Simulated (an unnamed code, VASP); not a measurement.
## Two plane-wave programs on PdPt3Se8

```
CELL_PARAMETERS angstrom
3.75156 0.00000 0.00000
-1.87578 3.24895 0.00000
0.00000 0.00000 25.00145
ATOMIC_POSITIONS crystal
Pd 0.00000 0.00000 0.00000
Pt 0.00000 0.00000 0.24462
Pt 0.00000 0.00000 0.50000
Pt 0.00000 0.00000 0.75538
Se 0.33333 0.66667 0.05209
Se 0.33333 0.66667 0.29693
Se 0.33333 0.66667 0.55227
Se 0.33333 0.66667 0.80763
Se 0.66667 0.33333 0.19237
Se 0.66667 0.33333 0.44773
Se 0.66667 0.33333 0.70307
Se 0.66667 0.33333 0.94791
```

Alike in both runs: functional PBE; k mesh 12 × 12 × 2; occupations gaussian, width 0.02 eV; no spin polarisation.

The unnamed code relaxed the structure, and its values are those at the end. VASP's run is a single point on that final structure, the one shown.

|  | VASP | unnamed code |
| --- | --- | --- |
| version | VASP 6.6.1 | unnamed code |
| potentials or method | VASP PAW PBE potentials, release 64 (Pd, Pt, Se), cutoff 520 eV | scalar-relativistic, plane waves, PAW |
| valence electrons in the cell | 88 | 200 |

|  | VASP | unnamed code | unnamed code less VASP |
| --- | --- | --- | --- |
| gap on the k mesh at the Fermi level (eV) | 0.41 | 0.42 | +0.010 |
| least direct gap on the mesh (eV) | 0.68 | 0.69 | +0.011 |
| pressure (GPa) | 0.0 | 0.0 | +0.03 |

VASP's potentials hold 88 valence electrons a cell and the unnamed code's 200, so a difference there can come from the potentials and not from the codes.

Spin-orbit coupling is off throughout.

How long it took:

- unnamed code: 66 s of wall time on 4 threads of an Intel Xeon at 2.7 GHz, started by `dft run input.yaml --threads 4 --pin off --max-ram 8192MiB --backend cpu --events-out ev --progress --plain --runs-dir out`.

Each time is that of a single run on a host shared with other jobs, which can slow it. The unnamed code's time covers its whole relaxation, of 2 steps. The unnamed code was a development build. These times show the scale of the cost.
